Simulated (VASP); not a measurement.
# Ti2Co (Fd-3m) in VASP: a series of runs

The runs below take Ti2Co through single point, with PBEsol.

Program: VASP 6.6.1. These are calculated values, not measurements. Logs are shortened: lines on timing, memory, paths and dates and some standing lists are left out, and cuts for length are marked.

**1. The cell of the first run**

It takes space group Fd-3m (No. 227, cubic). The conventional cell has a = 6.819 Å, b = 6.819 Å, c = 6.819 Å, α = 90.00°, β = 90.00°, γ = 90.00°. Ti (site symmetry -3m) has 6 Ti at 2.41 Å and 6 Co at 2.83 Å within 3.2 Å. Co (site symmetry -43m) has 12 Ti at 2.83 Å and 4 Co at 2.95 Å within 3.7 Å.

**2. Single point, PBEsol**

File INCAR:

```
  PREC = Accurate
  ENCUT = 550
  EDIFF = 1E-6
  ISMEAR = 0
  SIGMA = 0.1
  LREAL = F
  LASPH = T
  NELM = 300
  ALGO = All
  ISIF = 2
  LWAVE = F
  LCHARG = F
  GGA = PS
  NBANDS = 42
  GGA_COMPAT = F
  ISEARCH = 1
  KPAR = 4
```

File KPOINTS:

```
regular mesh
0
Gamma
  10 10 10
```

File POSCAR:

```
Ti2Co
1.0
    0.0000000000      3.4092813939      3.4092813939
    3.4092813939      0.0000000000      3.4092813939
    3.4092813939      3.4092813939      0.0000000000
Ti Co
4 2
Direct
    0.1250000000      0.1250000000      0.1250000000
    0.6250000000      0.1250000000      0.1250000000
    0.1250000000      0.1250000000      0.6250000000
    0.1250000000      0.6250000000      0.1250000000
    0.5000000000      0.5000000000      0.5000000000
    0.7500000000      0.7500000000      0.7500000000
```

Potentials or basis: VASP PAW PBE potentials, release 64 (Ti_sv, Co).

Run with:

```console
> cat potpaw_PBE.64/Ti_sv/POTCAR potpaw_PBE.64/Co/POTCAR > POTCAR
> mpirun -np 4 vasp_std > vasp.out
```

OUTCAR:

```text
PREC = Accurate
   ENCUT = 550
   EDIFF = 1E-6
   ISMEAR = 0
   LREAL = F
   LASPH = T
   NELM = 300
   ISIF = 2
   GGA = PS

 ion  position               nearest neighbor table
   1  0.125  0.125  0.125-   2 2.41   3 2.41   4 2.41   3 2.41   4 2.41   2 2.41   6 2.83   5 2.83
                             6 2.83   5 2.83   6 2.83   5 2.83
   2  0.625  0.125  0.125-   1 2.41   3 2.41   4 2.41   1 2.41   3 2.41   4 2.41   5 2.83   6 2.83
                             5 2.83   5 2.83   6 2.83   6 2.83
   3  0.125  0.125  0.625-   1 2.41   1 2.41   2 2.41   4 2.41   4 2.41   2 2.41   6 2.83   5 2.83
                             6 2.83   5 2.83   6 2.83   5 2.83
   4  0.125  0.625  0.125-   1 2.41   3 2.41   1 2.41   2 2.41   3 2.41   2 2.41   5 2.83   6 2.83
                             5 2.83   6 2.83   6 2.83   5 2.83
   5  0.500  0.500  0.500-   1 2.83   3 2.83   4 2.83   1 2.83   2 2.83   3 2.83   1 2.83   2 2.83
                             4 2.83   2 2.83   3 2.83   4 2.83   6 2.95   6 2.95   6 2.95   6 2.95
   6  0.750  0.750  0.750-   2 2.83   3 2.83   4 2.83   1 2.83   2 2.83   4 2.83   1 2.83   2 2.83
                             3 2.83   1 2.83   3 2.83   4 2.83   5 2.95   5 2.95   5 2.95   5 2.95

  LATTYP: Found a face centered cubic cell.
 ALAT       =     6.8185627878

  Lattice vectors:

 A1 = (   0.0000000000,   3.4092813939,   3.4092813939)
 A2 = (   3.4092813939,   0.0000000000,   3.4092813939)
 A3 = (   3.4092813939,   3.4092813939,   0.0000000000)

Analysis of symmetry for initial positions (statically):
=====================================================================
 Subroutine PRICEL returns:
 Original cell was already a primitive cell.

 Routine SETGRP: Setting up the symmetry group for a
 face centered cubic supercell.

 Subroutine GETGRP returns: Found 48 space group operations
 (whereof 24 operations were pure point group operations)
 out of a pool of 48 trial point group operations.

The static configuration has the point symmetry T_d .
 The point group associated with its full space group is O_h .

Analysis of symmetry for dynamics (positions and initial velocities):
=====================================================================
 Subroutine PRICEL returns:
 Original cell was already a primitive cell.

 Routine SETGRP: Setting up the symmetry group for a
 face centered cubic supercell.

 Subroutine GETGRP returns: Found 48 space group operations
 (whereof 24 operations were pure point group operations)
 out of a pool of 48 trial point group operations.

The dynamic configuration has the point symmetry T_d .
 The point group associated with its full space group is O_h .

 Subroutine INISYM returns: Found 48 space group operations
 (whereof 24 operations are pure point group operations),
 and found     1 'primitive' translations

[... 112 lines left out ...]
   PSTRESS=    0.0 pullay stress
   NELECT =      66.0000    total number of electrons
   NUPDOWN=      -1.0000    fix difference up-down
   EMIN   =  10.00;   EMAX   =-10.00  energy-range for DOS
   EFERMI =   0.00;   METHOD = LEGACY
   ISMEAR =     0;   SIGMA  =   0.10  broadening in eV -4-tet -1-fermi 0-gaus
   EFERMI_NEDOS =   21; number of points for ismear=-14 and -15
   IALGO  =     58    algorithm
   IMIX   =      4    mixing-type and parameters
     AMIX     =   0.40;   BMIX     =  1.00
     AMIX_MAG =   1.60;   BMIX_MAG =  1.00
  volume/ion in A,a.u.               =      13.21        89.14
  Fermi-wavevector in a.u.,A,eV,Ry     =   1.540222  2.910597 32.276877  2.372284
  Thomas-Fermi vector in A             =   2.646339
   LORBIT       =      0    0 simple, 1 ext, 2 COOP (PROOUT), +10 PAW based schemes
   GGA     = PS    functional components
   LHFCALC =     F    Hartree Fock is set to
   AEXX    =    0.0000 exact exchange contribution
   IVDW    =     0    specifies the selected vdW correction
   LEPSILON=     F    determine dielectric tensor
   LRPA    =     F    only Hartree local field effects (RPA)
 non-spin polarized calculation
 Gauss-broadening in eV      SIGMA  =   0.10
  energy-cutoff  :      550.00
  volume of cell :       79.25
 maximum number of plane-waves:      2346
 NGX is ok and might be reduce to    40
   NGX = 19   NGY = 19   NGZ = 19

 number of electron      66.0000017 magnetization

 Free energy of the ion-electron system (eV)
  ---------------------------------------------------
  ext. energy  EPLUGINS =         0.00000000
  ---------------------------------------------------
  free energy    TOTEN  =       -46.07402912 eV

  energy without entropy =      -46.01963356  energy(sigma->0) =      -46.04683134

 E-fermi :   9.5115     XC(G=0): -12.7972

 val. band max:        9.5034004051   @ k =  -0.2000   0.1000   0.0000
 cond. band min:       9.5140219974   @ k =   0.5000   0.2000   0.1000
 fundamental gap:      0.0106215923
 Fermi energy:         9.5114727204

 k-point     1 :       0.0000    0.0000    0.0000
  band No.  band energies     occupation
      1     -46.5629      2.00000
      2     -45.9318      2.00000
      3     -45.9318      2.00000
      4     -45.9318      2.00000
      5     -24.5634      2.00000
      6     -23.2551      2.00000
[... 1069 lines left out ...]
     41      12.4167      0.00000
     42      12.6491      0.00000

 [... further k-points ...]

------------------------ aborting loop because EDIFF is reached ----------------------------------------

  FORCE on cell =-STRESS in cart. coord.  units (eV):
  Direction    XX          YY          ZZ          XY          YZ          ZX
  --------------------------------------------------------------------------------------
  -------------------------------------------------------------------------------------
  Total        4.2278679      4.2278679      4.2278679      0.0000000     -0.0000000      0.0000000
  in kB       85.4699512     85.4699512     85.4699512      0.0000000     -0.0000000      0.0000000
  external PRESSURE =      85.4699512 kB  Pullay stress =       0.0000000 kB

 VOLUME and BASIS-vectors are now :
 -----------------------------------------------------------------------------
  energy-cutoff  :      550.00
  volume of cell :       79.25
      direct lattice vectors                 reciprocal lattice vectors
     0.000000000  3.409281394  3.409281394    -0.146658472  0.146658472  0.146658472
     3.409281394  0.000000000  3.409281394     0.146658472 -0.146658472  0.146658472
     3.409281394  3.409281394  0.000000000     0.146658472  0.146658472 -0.146658472

 POSITION                                       TOTAL-FORCE (eV/Angst)
 -----------------------------------------------------------------------------------
      0.85232      0.85232      0.85232        -0.000000     -0.000000     -0.000000
      0.85232      2.55696      2.55696        -0.000000     -0.000000     -0.000000
      2.55696      2.55696      0.85232        -0.000000     -0.000000      0.000000
      2.55696      0.85232      2.55696        -0.000000     -0.000000      0.000000
      3.40928      3.40928      3.40928         0.000000      0.000000      0.000000
      5.11392      5.11392      5.11392        -0.000000     -0.000000     -0.000000
 -----------------------------------------------------------------------------------
    total drift:                                0.000000     -0.000000      0.000000

  FREE ENERGIE OF THE ION-ELECTRON SYSTEM (eV)
  ---------------------------------------------------
  free  energy   TOTEN  =       -46.0740291185 eV

  energy  without entropy=      -46.0196301672  energy(sigma->0) =      -46.04682964
```

OSZICAR:

```text
N       E                     dE             d eps       ncg     rms           ort
DAV:   1     0.835563868211E+03    0.83556E+03   -0.34272E+04  1974   0.226E+03
DAV:   2     0.614696936309E+02   -0.77409E+03   -0.75558E+03  1974   0.592E+02
[... 42 lines left out ...]
CGA:  45    -0.460740189378E+02   -0.59457E-05   -0.62684E-05  1974   0.436E-04  -0.234E-05
CGA:  46    -0.460740212853E+02   -0.23476E-05   -0.23188E-05  1974   0.161E-04  -0.281E-06
SDA:  47    -0.460740254202E+02   -0.41349E-05   -0.41485E-05  1974   0.703E-05  -0.113E-06
CGA:  48    -0.460740276610E+02   -0.22408E-05   -0.23275E-05  1974   0.493E-05  -0.496E-06
CGA:  49    -0.460740286824E+02   -0.10214E-05   -0.10156E-05  1974   0.842E-05   0.137E-06
CGA:  50    -0.460740291185E+02   -0.43606E-06   -0.46414E-06  1974   0.167E-05   0.215E-06
   1 F= -.46074029E+02 E0= -.46046830E+02  d E =-.543990E-01
```

stdout:

```text
POSCAR found type information on POSCAR TiCo
 POSCAR found :  2 types and       6 ions
 scaLAPACK will be used
 -----------------------------------------------------------------------------
|                                                                             |
[... 101 lines left out ...]
 gam= 1.708 g(H,U,f)=  0.330E-05 0.434E-05 0.780E-06 ort(H,U,f) = 0.468E-06-0.360E-06 0.292E-07
 gam= 1.708 trial= 0.361  step=  0.1072 mean=  0.3608
 gam= 0.198 g(H,U,f)=  0.136E-05 0.267E-06 0.429E-07 ort(H,U,f) = 0.124E-05-0.836E-06-0.189E-06
 gam= 0.198 trial= 0.335  step=  1.2982 mean=  0.3355
  continued last = 1.132  step=  0.9395 harm=  0.9736 4th-ord=  0.9395
  continued last = 0.755  step=  0.9684 harm=  0.9725 4th-ord=  0.9684
  steps along l
```

It took 8.5 min on 4 MPI ranks of AMD EPYC 7R43 (Zen 3), shared host; peak memory 0.43 GiB.

Results:

```
Free energy            : -46.0740 eV
Pressure               : 8.5 GPa
Band gap on the k mesh : zero (bands 33 and 34 overlap by 0.56 eV)
```

Caveat: the cell stands under pressure; the PAW data sets were made with another functional, which shifts forces and pressure a little; the run has no spin polarisation.

**3. Single point, PBEsol**

This run uses another cell than the first one, of 10.16 Å³/atom.

File INCAR:

```
SYSTEM = Ti2Co
  PREC = Accurate
  ENCUT = 550
  EDIFF = 1E-6
  ISMEAR = 0
  SIGMA = 0.1
  LREAL = .FALSE.
  LASPH = .TRUE.
  NELM = 300
  ALGO = All
  ISIF = 2
  LWAVE = .FALSE.
  LCHARG = .TRUE.
  GGA = PS
  LVHAR = .TRUE.
  NBANDS = 42
  GGA_COMPAT = .FALSE.
  ISEARCH = 1
  KPAR = 4
```

File KPOINTS:

```
Automatic mesh
0
G
  10 10 10
  0 0 0
```

Changes to POSCAR since step 2:

```diff
@@ -2,5 +2,5 @@
 1.0
-    0.0000000000      3.4092813939      3.4092813939
-    3.4092813939      0.0000000000      3.4092813939
-    3.4092813939      3.4092813939      0.0000000000
+    0.0000000000      3.1237892850      3.1237892850
+    3.1237892850      0.0000000000      3.1237892850
+    3.1237892850      3.1237892850      0.0000000000
 Ti Co
```

Potentials or basis: VASP PAW PBE potentials, release 64 (Ti_sv, Co).

Run with:

```console
> cat potpaw_PBE.64/Ti_sv/POTCAR potpaw_PBE.64/Co/POTCAR > POTCAR
> mpirun -np 4 vasp_std > vasp.out
```

OUTCAR:

```text
SYSTEM = Ti2Co
   PREC = Accurate
   ENCUT = 550
   EDIFF = 1E-6
   ISMEAR = 0
   LREAL = .FALSE.
   LASPH = .TRUE.
   NELM = 300
   ISIF = 2
   GGA = PS

 ion  position               nearest neighbor table
   1  0.125  0.125  0.125-   2 2.21   3 2.21   4 2.21   3 2.21   4 2.21   2 2.21   6 2.59   5 2.59
                             6 2.59   5 2.59   6 2.59   5 2.59
   2  0.625  0.125  0.125-   1 2.21   3 2.21   4 2.21   1 2.21   3 2.21   4 2.21   6 2.59   5 2.59
                             5 2.59   6 2.59   5 2.59   6 2.59
   3  0.125  0.125  0.625-   1 2.21   1 2.21   2 2.21   4 2.21   4 2.21   2 2.21   6 2.59   5 2.59
                             6 2.59   5 2.59   6 2.59   5 2.59
   4  0.125  0.625  0.125-   1 2.21   3 2.21   1 2.21   2 2.21   3 2.21   2 2.21   6 2.59   5 2.59
                             6 2.59   5 2.59   6 2.59   5 2.59
   5  0.500  0.500  0.500-   2 2.59   3 2.59   4 2.59   1 2.59   2 2.59   3 2.59   1 2.59   2 2.59
                             4 2.59   1 2.59   3 2.59   4 2.59   6 2.71   6 2.71   6 2.71   6 2.71
   6  0.750  0.750  0.750-   2 2.59   3 2.59   4 2.59   1 2.59   2 2.59   4 2.59   1 2.59   2 2.59
                             3 2.59   1 2.59   3 2.59   4 2.59   5 2.71   5 2.71   5 2.71   5 2.71

  LATTYP: Found a face centered cubic cell.
 ALAT       =     6.2475785700

[... 198 lines left out ...]
 k-point     1 :       0.0000    0.0000    0.0000
  band No.  band energies     occupation
      1     -43.2042      2.00000
      2     -41.7709      2.00000
      3     -41.7709      2.00000
      4     -41.7709      2.00000
      5     -22.4546      2.00000
      6     -20.0404      2.00000
[... 1069 lines left out ...]
     41      16.6268      0.00000
     42      16.8965      0.00000

 [... further k-points ...]

------------------------ aborting loop because EDIFF is reached ----------------------------------------

  FORCE on cell =-STRESS in cart. coord.  units (eV):
  Direction    XX          YY          ZZ          XY          YZ          ZX
  --------------------------------------------------------------------------------------
  -------------------------------------------------------------------------------------
  Total       30.6240194     30.6240194     30.6240194     -0.0000000      0.0000000     -0.0000000
  in kB      804.8178216    804.8178216    804.8178216     -0.0000000      0.0000000     -0.0000000
  external PRESSURE =     804.8178216 kB  Pullay stress =       0.0000000 kB

 VOLUME and BASIS-vectors are now :
 -----------------------------------------------------------------------------
  energy-cutoff  :      550.00
  volume of cell :       60.96
      direct lattice vectors                 reciprocal lattice vectors
     0.000000000  3.123789285  3.123789285    -0.160062013  0.160062013  0.160062013
     3.123789285  0.000000000  3.123789285     0.160062013 -0.160062013  0.160062013
     3.123789285  3.123789285  0.000000000     0.160062013  0.160062013 -0.160062013

 POSITION                                       TOTAL-FORCE (eV/Angst)
 -----------------------------------------------------------------------------------
      0.78095      0.78095      0.78095         0.000000     -0.000000     -0.000000
      0.78095      2.34284      2.34284         0.000000      0.000000     -0.000000
      2.34284      2.34284      0.78095         0.000000     -0.000000     -0.000000
      2.34284      0.78095      2.34284         0.000000      0.000000     -0.000000
      3.12379      3.12379      3.12379        -0.000000     -0.000000     -0.000000
      4.68568      4.68568      4.68568         0.000000      0.000000      0.000000
 -----------------------------------------------------------------------------------
    total drift:                                0.000000      0.000000      0.000000

  FREE ENERGIE OF THE ION-ELECTRON SYSTEM (eV)
  ---------------------------------------------------
  free  energy   TOTEN  =       -41.7844291899 eV

  energy  without entropy=      -41.7443982533  energy(sigma->0) =      -41.76441372
```

Run time: 2 min. Hardware: 4 MPI ranks of Intel Xeon Platinum 8488C (Sapphire Rapids), shared host; peak memory 0.37 GiB.

Results:

```
Free energy            : -41.7844 eV
Pressure               : 80.5 GPa
Band gap on the k mesh : zero (bands 33 and 34 overlap by 1.05 eV)
```

Caveat: the cell stands under pressure; the PAW data sets were made with another functional, which shifts forces and pressure a little; the run has no spin polarisation.

(Continued in part 2 of 2.)
